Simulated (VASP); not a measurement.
# HfO2 (P1) in VASP: further runs

Runs on HfO2. Level: PBE. Tasks: single point.

Program: VASP 6.6.1. These are calculated values, not measurements. Logs are shortened: lines on timing, memory, paths and dates and some standing lists are left out, and cuts for length are marked.

### 1 The cell of the first run

The typed cell holds 3 atoms: a = 3.617 Å, b = 3.617 Å, c = 3.617 Å, α = 60.00°, β = 60.00°, γ = 60.00°.

### 2 Single point, PBE

File INCAR:

```
SYSTEM = HfO2
  PREC = Accurate
  ENCUT = 520
  EDIFF = 1E-6
  ISMEAR = -1
  SIGMA = 0.08
  LREAL = .False.
  LASPH = .True.
  NELM = 100
  ALGO = Normal
  ISIF = 2
  LWAVE = .False.
  LCHARG = .False.
  GGA = PE
  NBANDS = 18
```

File KPOINTS:

```
regular mesh
0
Gamma
  6 6 6
  0 0 0
```

File POSCAR:

```
HfO2
1.0
    0.0000000000      2.5575000000      2.5575000000
    2.5575000000      0.0000000000      2.5575000000
    2.5575000000      2.5575000000      0.0000000000
Hf O
1 2
Direct
   -0.0460353861      0.0718715543     -0.0482418377
    0.1620694037      0.2851489736      0.2328475073
    0.6732447703      0.7821644184      0.7093448680
```

Potentials or basis: VASP PAW PBE potentials, release 64 (Hf_pv, O).

Launch:

```console
cat potpaw_PBE.64/Hf_pv/POTCAR potpaw_PBE.64/O/POTCAR > POTCAR
mpirun -np 1 vasp_std > vasp.out
```

OUTCAR:

```text
SYSTEM = HfO2
   PREC = Accurate
   ENCUT = 520
   EDIFF = 1E-6
   ISMEAR = -1
   LREAL = .False.
   LASPH = .True.
   NELM = 100
   ISIF = 2
   GGA = PE

 ion  position               nearest neighbor table
   1  0.954  0.072  0.952-   2 2.08   3 2.10   2 2.13   3 2.13   3 2.25   2 2.33   2 2.34   3 2.40

   2  0.162  0.285  0.233-   1 2.08   1 2.13   1 2.33   1 2.34
   3  0.673  0.782  0.709-   1 2.10   1 2.13   1 2.25   1 2.40

  LATTYP: Found a face centered cubic cell.
 ALAT       =     5.1150000000

  Lattice vectors:

 A1 = (   0.0000000000,   2.5575000000,   2.5575000000)
 A2 = (   2.5575000000,   0.0000000000,   2.5575000000)
 A3 = (   2.5575000000,   2.5575000000,   0.0000000000)

Analysis of symmetry for initial positions (statically):
=====================================================================
 Subroutine PRICEL returns:
 Original cell was already a primitive cell.

 Routine SETGRP: Setting up the symmetry group for a
 face centered cubic supercell.

 Subroutine GETGRP returns: Found  1 space group operations
 (whereof  1 operations were pure point group operations)
 out of a pool of 48 trial point group operations.

The static configuration has the point symmetry C_1 .

Analysis of symmetry for dynamics (positions and initial velocities):
=====================================================================
 Subroutine PRICEL returns:
 Original cell was already a primitive cell.

 Routine SETGRP: Setting up the symmetry group for a
 face centered cubic supercell.

 Subroutine GETGRP returns: Found  1 space group operations
 (whereof  1 operations were pure point group operations)
 out of a pool of 48 trial point group operations.

The dynamic configuration has the point symmetry C_1 .

 Subroutine INISYM returns: Found  1 space group operations
 (whereof  1 operations are pure point group operations),
 and found     1 'primitive' translations

----------------------------------------------------------------------------------------

                                     Primitive cell

  volume of cell :      33.4562

  direct lattice vectors                    reciprocal lattice vectors
     0.000000000  2.557500000  2.557500000    -0.195503421  0.195503421  0.195503421
     2.557500000  0.000000000  2.557500000     0.195503421 -0.195503421  0.195503421
     2.557500000  2.557500000  0.000000000     0.195503421  0.195503421 -0.195503421

  length of vectors
     3.616851186  3.616851186  3.616851186     0.338621859  0.338621859  0.338621859

  position of ions in fractional coordinates (direct lattice)
     0.953964614  0.071871554  0.951758162
     0.162069404  0.285148974  0.232847507
     0.673244770  0.782164418  0.709344868

  ion indices of the primitive-cell ions
   primitive index   ion index
                 1           1
                 2           2
                 3           3

----------------------------------------------------------------------------------------

 KPOINTS: regular mesh

Automatic generation of k-mesh.
 Grid dimensions read from file:
 generate k-points for:    6    6    6

 Generating k-lattice:

  Cartesian coordinates                     Fractional coordinates (reciprocal lattice)
    -0.032583904  0.032583904  0.032583904     0.166666667  0.000000000  0.000000000
     0.032583904 -0.032583904  0.032583904     0.000000000  0.166666667  0.000000000
     0.032583904  0.032583904 -0.032583904     0.000000000  0.000000000  0.166666667

  Length of vectors
     0.056436976  0.056436976  0.056436976

  Shift w.r.t. Gamma in fractional coordinates (k-lattice)
     0.000000000  0.000000000  0.000000000

 Subroutine IBZKPT returns following result:
 ===========================================

 Found    112 irreducible k-points:

 Following reciprocal coordinates:
            Coordinates               Weight
  0.000000  0.000000  0.000000      1.000000
  0.166667  0.000000  0.000000      2.000000
  0.000000  0.166667  0.000000      2.000000
  0.000000  0.000000  0.166667      2.000000
  0.166667  0.166667  0.166667      2.000000
  0.333333  0.000000  0.000000      2.000000
[... 16 lines left out ...]
  0.166667 -0.166667 -0.166667      2.000000
  0.333333  0.333333  0.166667      2.000000
 [... further k-points ...]
   k-points           NKPTS =    112   k-points in BZ     NKDIM =    112   number of bands    NBANDS=     18
   number of dos      NEDOS =    301   number of ions     NIONS =      3
   total plane-waves  NPLWV =  21952
   dimension x,y,z NGX =    28 NGY =   28 NGZ =   28
   dimension x,y,z NGXF=    56 NGYF=   56 NGZF=   56
   ions per type =               1   2
   NGX,Y,Z   is equivalent  to a cutoff of  12.87, 12.87, 12.87 a.u.
   NGXF,Y,Z  is equivalent  to a cutoff of  25.74, 25.74, 25.74 a.u.
 SYSTEM =  HfO2
   PREC   = accura    normal or accurate (medium, high low for compatibility)
   ISTART =      0    job   : 0-new  1-cont  2-samecut
   ICHARG =      2    charge: 1-file 2-atom 10-const
   ISPIN  =      1    spin polarized calculation?
   LNONCOLLINEAR =      F non collinear calculations
   LSORBIT =      F    spin-orbit coupling
   LASPH  =      T    aspherical Exc in radial PAW
   ENCUT  =  520.0 eV  38.22 Ry    6.18 a.u.   6.72  6.72  6.72*2*pi/ulx,y,z
   NELM   =    100;   NELMIN=  2; NELMDL= -5     # of ELM steps
   EDIFF  = 0.1E-05   stopping-criterion for ELM
   LREAL  =      F    real-space projection
   EDIFFG = 0.1E-04   stopping-criterion for IOM
   NSW    =      0    number of steps for IOM
   IBRION =     -1    ionic relax: 0-MD 1-quasi-New 2-CG
   NFREE  =      0    steps in history (QN), initial steepest desc. (CG)
   ISIF   =      2    stress and relaxation
   ISYM   =      2    0-nonsym 1-usesym 2-fastsym
   POTIM  = 0.5000    time-step for ionic-motion
   TEBEG  =    0.0;   TEEND  =   0.0 temperature during run
   PSTRESS=    0.0 pullay stress
   NELECT =      22.0000    total number of electrons
   NUPDOWN=      -1.0000    fix difference up-down
   EMIN   =  10.00;   EMAX   =-10.00  energy-range for DOS
   EFERMI =   0.00;   METHOD = LEGACY
   ISMEAR =    -1;   SIGMA  =   0.08  broadening in eV -4-tet -1-fermi 0-gaus
   EFERMI_NEDOS =   21; number of points for ismear=-14 and -15
   IALGO  =     38    algorithm
   IMIX   =      4    mixing-type and parameters
     AMIX     =   0.40;   BMIX     =  1.00
     AMIX_MAG =   1.60;   BMIX_MAG =  1.00
  volume/ion in A,a.u.               =      11.15        75.26
  Fermi-wavevector in a.u.,A,eV,Ry     =   1.423607  2.690227 27.574337  2.026657
  Thomas-Fermi vector in A             =   2.544186
   LORBIT       =      0    0 simple, 1 ext, 2 COOP (PROOUT), +10 PAW based schemes
   GGA     = PE    functional components
   LHFCALC =     F    Hartree Fock is set to
   AEXX    =    0.0000 exact exchange contribution
   IVDW    =     0    specifies the selected vdW correction
   LEPSILON=     F    determine dielectric tensor
   LRPA    =     F    only Hartree local field effects (RPA)
 non-spin polarized calculation
  energy-cutoff  :      520.00
  volume of cell :       33.46
 maximum number of plane-waves:       934
   NGX = 13   NGY = 13   NGZ = 13

 number of electron      21.9999998 magnetization

 Free energy of the ion-electron system (eV)
  ---------------------------------------------------
  ext. energy  EPLUGINS =         0.00000000
  ---------------------------------------------------
  free energy    TOTEN  =       -30.12574604 eV

  energy without entropy =      -30.12574604  energy(sigma->0) =      -30.12574604

 E-fermi :   5.8136     XC(G=0): -11.6829

 val. band max:        4.1375069770   @ k =   0.0000   0.5000   0.5000
 cond. band min:       7.8949310601   @ k =   0.0000   0.5000   0.5000
 fundamental gap:      3.7574240830
 Fermi energy:         5.8136230622

 k-point     1 :       0.0000    0.0000    0.0000
  band No.  band energies     occupation
      1     -25.7219      2.00000
      2     -25.6864      2.00000
      3     -25.6732      2.00000
      4     -14.5378      2.00000
      5     -11.7624      2.00000
      6      -1.2006      2.00000
[... 10 lines left out ...]
     17      14.4566      0.00000
     18      17.7807      0.00000

 k-point     2 :       0.1667    0.0000    0.0000
  band No.  band energies     occupation
      1     -25.8021      2.00000
      2     -25.7190      2.00000
      3     -25.6850      2.00000
      4     -14.2177      2.00000
      5     -11.9832      2.00000
      6      -1.0438      2.00000
[... 10 lines left out ...]
     17      14.1426      0.00000
     18      17.2388      0.00000

 k-point     3 :       0.0000    0.1667    0.0000
  band No.  band energies     occupation
      1     -25.8002      2.00000
      2     -25.7225      2.00000
      3     -25.6865      2.00000
      4     -14.2034      2.00000
      5     -11.9926      2.00000
      6      -1.0024      2.00000
[... 10 lines left out ...]
     17      14.0522      0.00000
     18      17.1849      0.00000

 k-point     4 :       0.0000    0.0000    0.1667
  band No.  band energies     occupation
      1     -25.7862      2.00000
      2     -25.7304      2.00000
      3     -25.6977      2.00000
      4     -14.1835      2.00000
      5     -12.0009      2.00000
      6      -1.0530      2.00000
[... 375 lines left out ...]
      4     -13.5186      2.00000
      5     -12.4234      2.00000
      6      -0.5246      2.00000
[... 10 lines left out ...]
     17      13.6017      0.00000
     18      16.9080      0.00000

 k-point    23 :       0.1667   -0.1667   -0.1667
  band No.  band energies     occupation
      1     -25.9446      2.00000
      2     -25.7795      2.00000
      3     -25.7332      2.00000
      4     -13.5245      2.00000
      5     -12.3489      2.00000
      6      -0.6717      2.00000
[... 10 lines left out ...]
     17      13.7231      0.00000
     18      16.8205      0.00000

 k-point    24 :       0.3333    0.3333    0.1667
  band No.  band energies     occupation
      1     -25.9579      2.00000
      2     -25.7417      2.00000
      3     -25.7372      2.00000
      4     -13.5610      2.00000
      5     -12.4011      2.00000
      6      -0.5630      2.00000
[... 10 lines left out ...]
     17      13.4025      0.00000
     18      17.0268      0.00000

 [... further k-points ...]

------------------------ aborting loop because EDIFF is reached ----------------------------------------

  FORCE on cell =-STRESS in cart. coord.  units (eV):
  Direction    XX          YY          ZZ          XY          YZ          ZX
  --------------------------------------------------------------------------------------
  -------------------------------------------------------------------------------------
  Total       -0.3599138     -0.4214303     -0.3852856      0.1752506     -0.1239596      0.1227790
  in kB      -17.2358260    -20.1817768    -18.4508504      8.3925337     -5.9362730      5.8797336
  external PRESSURE =     -18.6228177 kB  Pullay stress =       0.0000000 kB

 VOLUME and BASIS-vectors are now :
 -----------------------------------------------------------------------------
  energy-cutoff  :      520.00
  volume of cell :       33.46
      direct lattice vectors                 reciprocal lattice vectors
     0.000000000  2.557500000  2.557500000    -0.195503421  0.195503421  0.195503421
     2.557500000  0.000000000  2.557500000     0.195503421 -0.195503421  0.195503421
     2.557500000  2.557500000  0.000000000     0.195503421  0.195503421 -0.195503421

 POSITION                                       TOTAL-FORCE (eV/Angst)
 -----------------------------------------------------------------------------------
      2.61793      4.87389      2.62358        -0.178399     -0.016157     -0.960821
      1.32478      1.01000      1.14376        -0.376797     -0.107908      0.708149
      3.81453      3.53597      3.72221         0.555197      0.124065      0.252672
 -----------------------------------------------------------------------------------
    total drift:                                0.000068      0.000096      0.000207

  FREE ENERGIE OF THE ION-ELECTRON SYSTEM (eV)
  ---------------------------------------------------
  free  energy   TOTEN  =       -30.1257460423 eV

  energy  without entropy=      -30.1257460422  energy(sigma->0) =      -30.12574604
```

Run time: 40 s. Hardware: 1 thread of Intel Xeon Platinum 8375C at 2.90GHz (Ice Lake), shared host; peak memory 0.2 GiB.

What came out:

```yaml
Free_energy: -30.1257 eV
Pressure: -1.9 GPa
Largest_force: 0.977 eV/Å
Band_gap_on_the_k_mesh: 3.76 eV
```

Forces on the atoms (eV/Å):
```
Hf  -0.178 -0.016 -0.961
O   -0.377 -0.108  0.708
O    0.555  0.124  0.253
```

Levels at points of the mesh, in eV from the valence-band top:
```
           k point  band 9  band 10  band 11  band 12  band 13  band 14
(0.00, 0.00, 0.00)   -1.13    -0.79    -0.75     3.80     4.44     5.46
(0.50, 0.00, 0.00)   -2.75    -2.04    -1.84     4.49     4.67     6.43
(0.00, 0.50, 0.00)   -2.70    -2.10    -1.91     4.49     4.66     6.36
(0.00, 0.00, 0.50)   -2.58    -2.21    -2.10     4.54     4.67     6.49
(0.50, 0.50, 0.50)   -2.73    -1.99    -1.78     4.43     4.70     6.23
(0.50, 0.50, 0.00)   -1.66    -1.49    -0.21     3.78     5.27     6.79
(0.00, 0.50, 0.50)   -1.98    -1.43     0.00     3.76     5.27     6.29
(0.50, 0.00, 0.50)   -1.96    -1.45     0.00     3.77     5.27     6.29
```

Caveat: spin-orbit coupling is left out, which moves the levels of the heavy elements. A k mesh can miss the band edges.

### 3 Single point, PBE

File INCAR:

```
SYSTEM = HfO2
PREC     = Accurate       ! precision mode
ENCUT    = 520            ! plane-wave cutoff, eV
EDIFF    = 1E-6           ! SCF threshold, eV
ISMEAR   = -1             ! smearing method
SIGMA    = 0.08           ! smearing width, eV
LREAL    = .FALSE.        ! projectors in reciprocal space
LASPH    = .TRUE.         ! aspherical terms in the spheres
NELM     = 80             ! most SCF steps
ALGO     = Normal         ! electronic algorithm
ISIF     = 2              ! what is computed and relaxed
LWAVE    = .FALSE.        ! write WAVECAR
LCHARG   = .FALSE.        ! write CHGCAR
GGA      = PE             ! functional
NBANDS   = 18             ! bands
```

File KPOINTS:

```
regular mesh
0
G
  6 6 6
  0 0 0
```

File POSCAR:

```
HfO2
1.0
    0.0000000000      2.5575000000      2.5575000000
    2.5575000000      0.0000000000      2.5575000000
    2.5575000000      2.5575000000      0.0000000000
Hf O
1 2
Direct
   -0.0460396872      0.0719055718     -0.0482621701
    0.1621663734      0.2848850440      0.2329440860
    0.6731964809      0.7820477028      0.7094791789
```

Potentials or basis: VASP PAW PBE potentials, release 64 (Hf_pv, O).

Launch:

```console
cat potpaw_PBE.64/Hf_pv/POTCAR potpaw_PBE.64/O/POTCAR > POTCAR
mpirun -np 1 vasp_std > vasp.out
```

It took 42 s on 1 thread of Intel Xeon Platinum 8375C at 2.90GHz (Ice Lake), shared host; peak memory 0.2 GiB.

Results (log left out):

| Quantity | Value |
| --- | --- |
| Free energy | -30.1254 eV |
| Pressure | -1.8 GPa |
| Largest force | 0.982 eV/Å |
| Band gap on the k mesh | 3.76 eV |

Forces on the atoms (eV/Å):
```
Hf  -0.179 -0.015 -0.965
O   -0.374 -0.110  0.710
O    0.552  0.125  0.255
```

Stress tensor (GPa, compression positive):
```
-1.71  0.84  0.59
 0.84 -2.00 -0.59
 0.59 -0.59 -1.83
```

Levels at points of the mesh, in eV from the valence-band top:
| k point | band 8 | band 9 | band 10 | band 11 | band 12 | band 13 | band 14 | band 15 |
| --- | --- | --- | --- | --- | --- | --- | --- | --- |
| (0.00, 0.00, 0.00) | -5.08 | -1.13 | -0.79 | -0.75 | 3.80 | 4.44 | 5.46 | 9.55 |
| (0.50, 0.00, 0.00) | -3.05 | -2.75 | -2.04 | -1.84 | 4.49 | 4.67 | 6.43 | 9.00 |
| (0.00, 0.50, 0.00) | -3.15 | -2.70 | -2.10 | -1.91 | 4.49 | 4.66 | 6.36 | 8.90 |
| (0.00, 0.00, 0.50) | -3.29 | -2.58 | -2.21 | -2.10 | 4.54 | 4.67 | 6.49 | 8.64 |
| (0.50, 0.50, 0.50) | -3.07 | -2.73 | -1.99 | -1.78 | 4.43 | 4.70 | 6.23 | 9.10 |
| (0.50, 0.50, 0.00) | -3.56 | -1.66 | -1.49 | -0.21 | 3.78 | 5.27 | 6.79 | 7.79 |
| (0.00, 0.50, 0.50) | -3.52 | -1.98 | -1.42 | 0.00 | 3.76 | 5.27 | 6.29 | 7.26 |
| (0.50, 0.00, 0.50) | -3.53 | -1.96 | -1.45 | 0.00 | 3.77 | 5.27 | 6.29 | 7.27 |

Caveat: spin-orbit coupling is left out, which moves the levels of the heavy elements. A k mesh can miss the band edges.
